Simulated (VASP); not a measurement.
Runs of VASP 6.6.1 on TiAl3. The structure is that of space group Pm-3m (No. 221), or close to it. The cells are those of the table. 

```tsv
cell	gap on the mesh (eV)	pressure (GPa)
a = 3.956 Å, 4 atoms	none	(b)
a = 4.033 Å, 4 atoms	none	-3.9
a = 3.875 Å, 4 atoms	none	10.0
a = 3.929 Å, 4 atoms	none	4.4
a = 3.902 Å, 4 atoms	none	7.0
a = 3.982 Å, 4 atoms	none	-0.2
a = 4.008 Å, 4 atoms	none	(a)
```

Alike in all rows: task single point; level PBE; potentials or basis VASP PAW PBE potentials, release 64 (Ti_sv, Al); no spin polarisation; k mesh 6 × 6 × 6; cutoff (eV) 500; smearing fermi-dirac 0.05 eV.

Fill in the values left out.

(a) -2.1; (b) 2.0.

Caveats: the cell stands under pressure (at least some runs); the cell stands under tension (at least some runs).

A gap of «none» marks levels without a gap at the run's occupations.

Time and hardware: 7 timed runs behind this (PBE single point; inputs of 4 atoms) took 16 to 21 s of wall time each (median 20 s), on one MPI rank of Intel Xeon Platinum 8259CL (Skylake/Cascade Lake). The hosts were shared, so the times are rough.
